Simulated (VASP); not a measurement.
# Hf2S (P6_3/mmc) in VASP: notebook

The runs below take Hf2S through vibrations by perturbation theory, with LDA.

Everything below comes from runs of VASP 6.6.1. Logs are shortened: lines on timing, memory, paths and dates and some standing lists are left out, and cuts for length are marked.

**1. The cell of the first run**

The structure is hexagonal, space group P6_3/mmc (No. 194). The conventional cell has a = 3.313 Å, b = 3.313 Å, c = 11.606 Å, α = 90.00°, β = 90.00°, γ = 120.00°. Within 3.5 Å of Hf (site symmetry 3m) lie 3 S at 2.58 Å and 10 Hf at 3.03 to 3.45 Å. Within 3.4 Å of S (site symmetry -6m2) lie 6 Hf at 2.58 Å and 6 S at 3.31 Å.

**2. Vibrations by perturbation theory, LDA**

File INCAR:

```
PREC     = Accurate       # precision mode
ENCUT    = 500            # plane-wave cutoff, eV
EDIFF    = 1E-8           # SCF threshold, eV
ISMEAR   = -1             # smearing method
SIGMA    = 0.15           # smearing width, eV
LREAL    = False          # projectors in reciprocal space
LASPH    = True           # aspherical terms in the spheres
NELM     = 120            # most SCF steps
ALGO     = Normal         # electronic algorithm
ISIF     = 2              # what is computed and relaxed
LWAVE    = False          # write WAVECAR
LCHARG   = False          # write CHGCAR
NBANDS   = 35             # bands
IBRION   = 8              # ionic algorithm
NSW      = 1              # ionic steps
GGA_COMPAT= False        
KPAR     = 4
```

File KPOINTS:

```
regular mesh
0
Gamma
  12 12 4
```

File POSCAR:

```
Hf2S
1.0
    3.3128261880      0.0000000000      0.0000000000
   -1.6564130940      2.8689916372      0.0000000000
    0.0000000000      0.0000000000     11.6063249001
Hf S
4 2
Direct
    0.6666666667      0.3333333333      0.8988305117
    0.3333333333      0.6666666667      0.3988305117
    0.6666666667      0.3333333333      0.6011694883
    0.3333333333      0.6666666667      0.1011694883
    0.0000000000      0.0000000000      0.7500000000
    0.0000000000      0.0000000000      0.2500000000
```

Potentials or basis: VASP PAW LDA potentials, release 64 (Hf_pv, S).

On the command line:

```sh
cat potpaw_LDA.64/Hf_pv/POTCAR potpaw_LDA.64/S/POTCAR > POTCAR
mpirun -np 4 vasp_std > vasp.out
```

OUTCAR:

```text
PREC = Accurate
   ENCUT = 500
   EDIFF = 1E-8
   ISMEAR = -1
   LREAL = False
   LASPH = True
   NELM = 120
   ISIF = 2
   IBRION = 8
   NSW = 1

 ion  position               nearest neighbor table
   1  0.667  0.333  0.899-   5 2.58   5 2.58   5 2.58   4 3.03   4 3.03   4 3.03   3 3.45
   2  0.333  0.667  0.399-   6 2.58   6 2.58   6 2.58   3 3.03   3 3.03   3 3.03   4 3.45
   3  0.667  0.333  0.601-   5 2.58   5 2.58   5 2.58   2 3.03   2 3.03   2 3.03   1 3.45
   4  0.333  0.667  0.101-   6 2.58   6 2.58   6 2.58   1 3.03   1 3.03   1 3.03   2 3.45
   5  0.000  0.000  0.750-   1 2.58   3 2.58   1 2.58   3 2.58   1 2.58   3 2.58
   6  0.000  0.000  0.250-   2 2.58   4 2.58   2 2.58   4 2.58   2 2.58   4 2.58

  LATTYP: Found a hexagonal cell.
 ALAT       =     3.3128261880
 C/A-ratio  =     3.5034512049

  Lattice vectors:

 A1 = (   3.3128261880,   0.0000000000,   0.0000000000)
 A2 = (  -1.6564130940,   2.8689916372,   0.0000000000)
 A3 = (   0.0000000000,   0.0000000000,  11.6063249001)

Analysis of symmetry for initial positions (statically):
=====================================================================
 Subroutine PRICEL returns:
 Original cell was already a primitive cell.

 Routine SETGRP: Setting up the symmetry group for a
 hexagonal supercell.

 Subroutine GETGRP returns: Found 24 space group operations
 (whereof 12 operations were pure point group operations)
 out of a pool of 24 trial point group operations.

The static configuration has the point symmetry D_3d.
 The point group associated with its full space group is D_6h.

Analysis of symmetry for dynamics (positions and initial velocities):
=====================================================================
 Subroutine PRICEL returns:
 Original cell was already a primitive cell.

 Routine SETGRP: Setting up the symmetry group for a
 hexagonal supercell.

 Subroutine GETGRP returns: Found 24 space group operations
 (whereof 12 operations were pure point group operations)
 out of a pool of 24 trial point group operations.

The dynamic configuration has the point symmetry D_3d.
 The point group associated with its full space group is D_6h.

 Subroutine INISYM returns: Found 24 space group operations
 (whereof 12 operations are pure point group operations),
 and found     1 'primitive' translations

----------------------------------------------------------------------------------------

                                     Primitive cell
[... 1085 lines left out ...]
    -1.656413094  2.868991637  0.000000000     0.000000000  0.348554519  0.000000000
     0.000000000  0.000000000 11.606324900     0.000000000  0.000000000  0.086159918

 POSITION                                       TOTAL-FORCE (eV/Angst)
 -----------------------------------------------------------------------------------
      1.65641      0.95633     10.43212        -0.000000      0.000000     -0.032197
     -0.00000      1.91266      4.62896        -0.000000     -0.000000     -0.032197
      1.65641      0.95633      6.97737         0.000000      0.000000      0.032197
     -0.00000      1.91266      1.17421        -0.000000     -0.000000      0.032197
      0.00000      0.00000      8.70474         0.000000     -0.000000     -0.000000
      0.00000      0.00000      2.90158         0.000000     -0.000000     -0.000000
 -----------------------------------------------------------------------------------
    total drift:                                0.000000     -0.000000      0.000000

  FREE ENERGIE OF THE ION-ELECTRON SYSTEM (eV)
  ---------------------------------------------------
  free  energy   TOTEN  =       -59.0821025820 eV

  energy  without entropy=      -58.8777708573  energy(sigma->0) =      -58.97993672

[... ionic steps 2 to 15 ...]

--------------------------------------- Ionic step       16  -------------------------------------------

------------------------ aborting loop because EDIFF is reached ----------------------------------------

[... ionic steps 17 to 17 ...]

--------------------------------------- Ionic step       18  -------------------------------------------

 Free energy of the ion-electron system (eV)
  ---------------------------------------------------
  ---------------------------------------------------
  free energy    TOTEN  =        -0.14627390 eV

  energy without entropy =       -0.14627390

------------------------ aborting loop because EDIFF is reached ----------------------------------------

 INTERNAL STRAIN TENSOR  FOR ION    5  DIRECTION 3   (eV/Angst):
 -----------------------------------------------------------------------------
     0.00151  0.00000  0.00000
    -0.00000  0.00151  0.00000
     0.00000 -0.00000  0.00159

 INTERNAL STRAIN TENSOR FOR ION    6 for displacements in x,y,z  (eV/Angst):
          X           Y           Z          XY          YZ          ZX
  --------------------------------------------------------------------------------
  x     0.00000     0.00000     0.00000    -6.03721     0.00000     0.00000
  y    -6.03721     6.03721     0.00000     0.00000     0.00000     0.00000
  z     0.00000    -0.00000     0.00000    -0.00000     0.00000     0.00000

 SECOND DERIVATIVES (NOT SYMMETRIZED)
 ------------------------------------
               1X          1Y          1Z          2X          2Y          2Z          3X          3Y          3Z          4X          4Y          4Z          5X          5Y          5Z          6X          6Y          6Z
  1X    -5.997770    0.000000   -0.000000   -0.162613    0.000000   -0.000000    0.414847    0.000000    0.000000    1.556833    0.000000    0.000000    3.897765    0.000000    0.000000    0.290938   -0.000000    0.000000
  1Y     0.000000   -5.997770    0.000000    0.000000   -0.162613    0.000000    0.000000    0.414847    0.000000   -0.000000    1.556833   -0.000000    0.000000    3.897765    0.000000    0.000000    0.290938    0.000000
  1Z     0.000000    0.000000  -11.856190    0.000000    0.000000    1.209924   -0.000000    0.000000    0.479480    0.000000    0.000000    4.176963   -0.000000    0.000000    5.436447    0.000000    0.000000    0.553376
  2X    -0.162613    0.000000    0.000000   -5.997770    0.000000   -0.000000    1.556833    0.000000    0.000000    0.414847    0.000000    0.000000    0.290938   -0.000000    0.000000    3.897765    0.000000    0.000000
  2Y     0.000000   -0.162613   -0.000000    0.000000   -5.997770   -0.000000    0.000000    1.556833    0.000000    0.000000    0.414847    0.000000    0.000000    0.290938   -0.000000    0.000000    3.897765   -0.000000
  2Z     0.000000    0.000000    1.209924    0.000000    0.000000  -11.856190    0.000000    0.000000    4.176963    0.000000   -0.000000    0.479480   -0.000000    0.000000    0.553376    0.000000    0.000000    5.436447
  3X     0.414847    0.000000    0.000000    1.556833    0.000000    0.000000   -5.997770    0.000000   -0.000000   -0.162613    0.000000    0.000000    3.897765    0.000000    0.000000    0.290938   -0.000000    0.000000
  3Y     0.000000    0.414847    0.000000    0.000000    1.556833    0.000000    0.000000   -5.997770   -0.000000    0.000000   -0.162613   -0.000000    0.000000    3.897765   -0.000000    0.000000    0.290938   -0.000000
  3Z     0.000000   -0.000000    0.479480    0.000000    0.000000    4.176963    0.000000    0.000000  -11.856190    0.000000    0.000000    1.209924    0.000000    0.000000    5.436447   -0.000000    0.000000    0.553376
  4X     1.556833    0.000000    0.000000    0.414847    0.000000    0.000000   -0.162613    0.000000   -0.000000   -5.997770    0.000000   -0.000000    0.290938   -0.000000    0.000000    3.897765    0.000000    0.000000
  4Y    -0.000000    1.556833   -0.000000    0.000000    0.414847    0.000000    0.000000   -0.162613    0.000000    0.000000   -5.997770    0.000000    0.000000    0.290938    0.000000    0.000000    3.897765    0.000000
  4Z     0.000000    0.000000    4.176963   -0.000000    0.000000    0.479480    0.000000    0.000000    1.209924    0.000000    0.000000  -11.856190    0.000000    0.000000    0.553376   -0.000000    0.000000    5.436447
  5X     3.895699    0.000000    0.000000    0.289349   -0.000000    0.000000    3.895699    0.000000    0.000000    0.289349   -0.000000    0.000000   -8.208741    0.000000   -0.000000   -0.161356    0.000000   -0.000000
  5Y     0.000000    3.895699   -0.000000    0.000000    0.289349    0.000000    0.000000    3.895699    0.000000    0.000000    0.289349   -0.000000    0.000000   -8.208741   -0.000000    0.000000   -0.161356   -0.000000
  5Z    -0.000000    0.000000    5.437356   -0.000000    0.000000    0.549618    0.000000   -0.000000    5.437356   -0.000000   -0.000000    0.549618   -0.000000    0.000000  -12.041921   -0.000000    0.000000    0.067973
  6X     0.289349   -0.000000    0.000000    3.895699    0.000000    0.000000    0.289349   -0.000000    0.000000    3.895699    0.000000    0.000000   -0.161356    0.000000   -0.000000   -8.208741    0.000000   -0.000000
  6Y     0.000000    0.289349   -0.000000    0.000000    3.895699    0.000000    0.000000    0.289349    0.000000    0.000000    3.895699   -0.000000    0.000000   -0.161356   -0.000000    0.000000   -8.208741   -0.000000
  6Z    -0.000000   -0.000000    0.549618    0.000000   -0.000000    5.437356   -0.000000    0.000000    0.549618   -0.000000    0.000000    5.437356   -0.000000    0.000000    0.067973   -0.000000    0.000000  -12.041921

 Eigenvectors and eigenvalues of the dynamical matrix
 ----------------------------------------------------

   1 f  =    9.973189 THz    62.663396 2PiTHz  332.669784 cm-1    41.245778 meV
             X         Y         Z           dx          dy          dz
      1.656413  0.956331 10.432119    -0.000000   -0.000000   -0.143578
     -0.000000  1.912661  4.628956    -0.000000   -0.000000   -0.143578
      1.656413  0.956331  6.977368    -0.000000   -0.000000   -0.143578
     -0.000000  1.912661  1.174206    -0.000000   -0.000000   -0.143578
      0.000000  0.000000  8.704744     0.000000    0.000000    0.677326
      0.000000  0.000000  2.901581     0.000000    0.000000    0.677326
[... 145 lines left out ...]
  18 f/i=    0.001001 THz     0.006290 2PiTHz    0.033395 cm-1     0.004140 meV
             X         Y         Z           dx          dy          dz
      1.656413  0.956331 10.432119    -0.235631    0.416960    0.000000
     -0.000000  1.912661  4.628956    -0.235631    0.416960    0.000000
      1.656413  0.956331  6.977368    -0.235631    0.416960    0.000000
     -0.000000  1.912661  1.174206    -0.235631    0.416960    0.000000
      0.000000  0.000000  8.704744    -0.099917    0.176807    0.000000
      0.000000  0.000000  2.901581    -0.099917    0.176807    0.000000

--------------------------------------------------------------------------------------------------------

 ELASTIC MODULI CONTR FROM IONIC RELAXATION (kBar)
 Direction    XX          YY          ZZ          XY          YZ          ZX
 --------------------------------------------------------------------------------
 XX        -288.1918    261.1018     11.9085     -0.0000     -0.0000      0.0000
 YY         261.1018   -288.1918     11.9085      0.0000      0.0000      0.0000
 ZZ          11.9085     11.9085    -10.4697     -0.0000     -0.0000     -0.0000
 XY          -0.0000      0.0000     -0.0000   -274.6468     -0.0000      0.0000
 YZ          -0.0000      0.0000     -0.0000     -0.0000    -39.3887     -0.0000
 ZX           0.0000      0.0000     -0.0000      0.0000     -0.0000    -83.5175
 --------------------------------------------------------------------------------
```

Run time: 19 min. Hardware: 4 MPI ranks of Intel Xeon Platinum 8488C (Sapphire Rapids), shared host; peak memory 1.8 GiB.

What came out:

* Highest phonon frequency at Γ, LO-TO splitting left out: 333 cm⁻¹

Phonon frequencies in cm⁻¹ (negative: imaginary):
| q point | frequencies |
| --- | --- |
| (0.000, 0.000, 0.000) | 0 0 0 73 73 85 85 111 111 119 135 153 271 271 278 278 332 333 |

Caveat: spin-orbit coupling is left out, which moves the levels of the heavy elements.

**3. Vibrations by perturbation theory, LDA**

This run uses another cell than the first one, of 16.10 Å³/atom.

File INCAR:

```
ALGO = Normal
EDIFF = 1E-8
ENCUT = 500
GGA = CA
GGA_COMPAT = False
IBRION = 8
ISIF = 2
ISMEAR = -1
KPAR = 4
LASPH = True
LCHARG = False
LREAL = False
LWAVE = False
NELM = 120
NSW = 1
PREC = Accurate
SIGMA = 0.15
```

File KPOINTS:

```
k-points
0
Gamma
  12 12 4
```

File POSCAR:

```
Hf2S
1.0
    3.1410277385      0.0000000000      0.0000000000
   -1.5705138693      2.7202098155      0.0000000000
    0.0000000000      0.0000000000     11.3074032687
Hf S
4 2
Direct
    0.6666666667      0.3333333333      0.8999808163
    0.3333333333      0.6666666667      0.3999808163
    0.6666666667      0.3333333333      0.6000191837
    0.3333333333      0.6666666667      0.1000191837
    0.0000000000      0.0000000000      0.7500000000
    0.0000000000      0.0000000000      0.2500000000
```

Potentials or basis: VASP PAW LDA potentials, release 64 (Hf_pv, S).

On the command line:

```sh
cat potpaw_LDA.64/Hf_pv/POTCAR potpaw_LDA.64/S/POTCAR > POTCAR
mpirun -np 4 vasp_std > vasp.out
```

OUTCAR:

```text
EDIFF = 1E-8
   ENCUT = 500
   GGA = CA
   IBRION = 8
   ISIF = 2
   ISMEAR = -1
   LASPH = True
   LREAL = False
   NELM = 120
   NSW = 1
   PREC = Accurate

 ion  position               nearest neighbor table
   1  0.667  0.333  0.900-   5 2.48   5 2.48   5 2.48   4 2.90   4 2.90   4 2.90   3 3.39
   2  0.333  0.667  0.400-   6 2.48   6 2.48   6 2.48   3 2.90   3 2.90   3 2.90   4 3.39
   3  0.667  0.333  0.600-   5 2.48   5 2.48   5 2.48   2 2.90   2 2.90   2 2.90   1 3.39
   4  0.333  0.667  0.100-   6 2.48   6 2.48   6 2.48   1 2.90   1 2.90   1 2.90   2 3.39
   5  0.000  0.000  0.750-   1 2.48   3 2.48   1 2.48   3 2.48   1 2.48   3 2.48
[... 1117 lines left out ...]
             X         Y         Z           dx          dy          dz
      1.570514  0.906737 10.176446     0.000000    0.000000   -0.143602
     -0.000000  1.813473  4.522744    -0.000000    0.000000   -0.143602
      1.570514  0.906737  6.784659     0.000000    0.000000   -0.143602
     -0.000000  1.813473  1.130957    -0.000000    0.000000   -0.143602
      0.000000  0.000000  8.480552     0.000000   -0.000000    0.677316
      0.000000  0.000000  2.826851     0.000000   -0.000000    0.677316
[... 145 lines left out ...]
  18 f/i=    0.001421 THz     0.008928 2PiTHz    0.047397 cm-1     0.005876 meV
             X         Y         Z           dx          dy          dz
      1.570514  0.906737 10.176446     0.000000   -0.000000    0.478935
     -0.000000  1.813473  4.522744     0.000000   -0.000000    0.478935
      1.570514  0.906737  6.784659     0.000000   -0.000000    0.478935
     -0.000000  1.813473  1.130957     0.000000   -0.000000    0.478935
      0.000000  0.000000  8.480552     0.000000   -0.000000    0.203083
      0.000000  0.000000  2.826851     0.000000   -0.000000    0.203083

--------------------------------------------------------------------------------------------------------

 ELASTIC MODULI CONTR FROM IONIC RELAXATION (kBar)
 Direction    XX          YY          ZZ          XY          YZ          ZX
 --------------------------------------------------------------------------------
 XX        -572.6413    501.3445      6.8488      0.0000     -0.0000     -0.0000
 YY         501.3445   -572.6413      6.8488      0.0000      0.0000      0.0000
 ZZ           6.8488      6.8488     -1.3158     -0.0000      0.0000     -0.0000
 XY           0.0000      0.0000     -0.0000   -536.9929      0.0000     -0.0000
 YZ          -0.0000     -0.0000      0.0000      0.0000   -175.3482      0.0000
 ZX          -0.0000      0.0000     -0.0000     -0.0000      0.0000   -227.2938
 --------------------------------------------------------------------------------
```

stdout:

```text
POSCAR found type information on POSCAR HfS
 POSCAR found :  2 types and       6 ions
 scaLAPACK will be used
 LDA part: xc-table for (Slater(with rela. corr.)+CA(PZ))
 , standard interpolation
 POSCAR, INCAR and KPOINTS ok, starting setup
 FFT: planning ... GRIDC
 FFT: planning ... GRID_SOFT
 FFT: planning ... GRID
 WAVECAR not read
 entering main loop
 Linear response reoptimize wavefunctions to high precision
 Linear response DOF=           4
 Linear response progress:
 first order change of Fermi-energy  -0.18577E-05
 force on displaced ion       1 direction 1 :  -8.048   0.000   0.001
 Linear response progress:
 first order change of Fermi-energy   0.12570E+00
 force on displaced ion       1 direction 3 :   0.000  -0.000 -17.544
 Linear response progress:
 first order change of Fermi-energy   0.21444E-04
 force on displaced ion       5 direction 1 : -11.149  -0.002   0.000
 Linear response progress:
 first order change of Fermi-energy  -0.39291E-05
 force on displaced ion       5 direction 3 :   0.000  -0.000 -18.156
 Linear response finished
```

It took 17 min on 4 MPI ranks of Intel Xeon Platinum 8488C (Sapphire Rapids), shared host; peak memory 1.4 GiB.

Results:

- Highest phonon frequency at Γ, LO-TO splitting left out: 411 cm⁻¹

Phonon frequencies in cm⁻¹ (negative: imaginary):
| q point | frequencies |
| --- | --- |
| (0.000, 0.000, 0.000) | 0 0 0 74 74 99 99 129 129 143 157 188 319 319 323 323 408 411 |

Caveat: the cell stands under pressure or tension, which shifts response properties; spin-orbit coupling is left out, which moves the levels of the heavy elements.
